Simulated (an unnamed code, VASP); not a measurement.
W3Br: VASP beside the unnamed code

Contents of INCAR:

```
PREC = Accurate
ENCUT = 520
EDIFF = 1E-6
ISMEAR = 0
SIGMA = 0.1
LREAL = False
LASPH = True
NELM = 80
ALGO = Normal
ISIF = 2
LWAVE = False
LCHARG = False
GGA = PE
NBANDS = 32
```

Contents of KPOINTS:

```
regular mesh
0
Gamma
  6 6 6
```

Contents of POSCAR:

```
W3Br
1.0
   -2.0592521889      2.0592521889      4.5998880064
    2.0592521889     -2.0592521889      4.5998880064
    2.0592521889      2.0592521889     -4.5998880064
W Br
3 1
Direct
    0.5000000000      0.5000000000      0.0000000000
    0.2500000000      0.7500000000      0.5000000000
    0.7500000000      0.2500000000      0.5000000000
    0.0000000000      0.0000000000      0.0000000000
```

Input for the unnamed code:

```yaml
crystal:
  lattice:
    - [-2.0592521889, 2.0592521889, 4.5998880064]
    - [2.0592521889, -2.0592521889, 4.5998880064]
    - [2.0592521889, 2.0592521889, -4.5998880064]
  atoms:
    - { symbol: W, position: [0.5, 0.5, 0.0] }
    - { symbol: W, position: [0.25, 0.75, 0.5] }
    - { symbol: W, position: [0.75, 0.25, 0.5] }
    - { symbol: Br, position: [0.0, 0.0, 0.0] }
basis:
  ecutwfc: 420
kpoints:
  mp_grid: { grid: [6, 6, 6] }
hamiltonian:
  xc: pbe
scf:
  occupations: { method: gaussian, width: 0.1 }
  lower_state_search: "off"
output:
  forces: true
  stress: true
  eigenvalues: true
```

Alike in both runs: task single point; functional PBE; k mesh 6 × 6 × 6; occupations gaussian, width 0.1 eV; no spin polarisation.

|  | VASP | unnamed code |
| --- | --- | --- |
| version | VASP 6.6.1 | unnamed code |
| potentials or method | VASP PAW PBE potentials, release 64 (W_sv, Br) | scalar-relativistic, plane waves, PAW |
| plane-wave cutoff (eV) | 520 | 420 |
| valence electrons in the cell | 49 | 49 |

|  | VASP | unnamed code | unnamed code less VASP |
| --- | --- | --- | --- |
| gap on the k mesh at the Fermi level (eV) | none | none | - |
| pressure (GPa) | -20.7 | -20.8 | -0.10 |
| traceless stress, the component that is largest in VASP (GPa) | 0.52 | 0.56 | +0.044 |

A gap of «none» marks a metal or a gap that the smearing closes. With one functional, cell and mesh, what is left measures potentials, basis and numerics.

Spin-orbit coupling is off throughout.

How long it took:

- unnamed code: 1.9 s of wall time on 1 thread of an Intel Xeon 6975P-C (Granite Rapids), started by `dft run input.yaml --threads 1 --pin off --max-ram 2560MiB --backend cpu --events-out ev --progress --plain --runs-dir out`.

Each time is that of a single run on a shared host, so it is rough. A run may also have computed things that aren't shown. The unnamed code was a development build. These times show the scale of the cost.
